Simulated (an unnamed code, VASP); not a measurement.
## One calculation of AlH3, two programs

Contents of INCAR:

```
SYSTEM = AlH3
PREC = Accurate
ENCUT = 600
EDIFF = 1E-6
ISMEAR = 0
SIGMA = 0.1
LREAL = .FALSE.
LASPH = .TRUE.
NELM = 100
ALGO = Normal
ISIF = 3
LWAVE = .FALSE.
LCHARG = .FALSE.
GGA = PE
IBRION = 2
NSW = 90
EDIFFG = -0.04
```

Contents of KPOINTS:

```
Automatic mesh
0
G
  6 6 6
  0 0 0
```

POSCAR

```
AlH3
1.0
   -3.2126172000      3.2126172000      1.7537305700
    3.2126172000     -3.2126172000      1.7537305700
    3.2126172000      3.2126172000     -1.7537305700
Al H
2 6
Direct
    0.0000000000      0.0000000000      0.0000000000
    0.7500000000      0.2500000000      0.5000000000
    0.5000000000      0.5000000000      0.0000000000
    0.8750000000      0.6250000000      0.7500000000
    0.8750000000      0.1250000000      0.2500000000
    0.8750000000      0.1250000000      0.7500000000
    0.3750000000      0.1250000000      0.2500000000
    0.2500000000      0.7500000000      0.5000000000
```

Input for the unnamed code:

```yaml
crystal:
  lattice:
    - [-3.2126172, 3.2126172, 1.75373057]
    - [3.2126172, -3.2126172, 1.75373057]
    - [3.2126172, 3.2126172, -1.75373057]
  atoms:
    - { symbol: Al, position: [0.0, 0.0, 0.0] }
    - { symbol: Al, position: [0.75, 0.25, 0.5] }
    - { symbol: H, position: [0.5, 0.5, 0.0] }
    - { symbol: H, position: [0.875, 0.625, 0.75] }
    - { symbol: H, position: [0.875, 0.125, 0.25] }
    - { symbol: H, position: [0.875, 0.125, 0.75] }
    - { symbol: H, position: [0.375, 0.125, 0.25] }
    - { symbol: H, position: [0.25, 0.75, 0.5] }
basis:
  ecutwfc: 420
kpoints:
  mp_grid: { grid: [6, 6, 6] }
hamiltonian:
  xc: pbe
scf:
  occupations: { method: gaussian, width: 0.1 }
  lower_state_search: "off"
output:
  forces: true
  stress: true
  eigenvalues: true
relax:
  adjacent_minimum: "off"
  f_tol: 0.04
  max_steps: 70
  cell: { stress_tol: 0.4 }
```

Alike in both runs: task relaxation of cell and atoms; functional PBE; k mesh 6 × 6 × 6; occupations gaussian, width 0.1 eV; no spin polarisation.

```csv
,VASP,unnamed code
version,VASP 6.6.1,unnamed code
potentials or method,"VASP PAW PBE potentials, release 64 (Al, H), cutoff 600 eV","scalar-relativistic, plane waves, PAW"
valence electrons in the cell,12,12
```

The unnamed code gave:

```
gap on the k mesh at the Fermi level, each at its own relaxed structure (eV) : 1.40
relaxed volume (Å³/atom)                                                     : 9.93
relaxed cell length with the largest relative difference (Å)                 : 5.134
```

Q: Which values does VASP return?

A: gap on the k mesh at the Fermi level, each at its own relaxed structure (eV): 1.39; relaxed volume (Å³/atom): 9.93; relaxed cell length with the largest relative difference (Å): 5.134.

Time and hardware:

|  | unnamed code | VASP |
| --- | --- | --- |
| wall time | 10 s | not given |
| run on | 1 thread | 1 core |
| processor | Arm Neoverse V2 | Intel Xeon 6975P-C (Granite Rapids) |
| launch command | `dft run input.yaml --threads 1 --pin off --max-ram 2048MiB --backend cpu --events-out ev --progress --plain --runs-dir out` | `mpirun -np 1 vasp_std > vasp.out` |

Each time is that of a single run on a host shared with other jobs, which can slow it. The unnamed code's time covers its whole relaxation, of 6 steps. The unnamed code was a development build. These times show the scale of the cost.
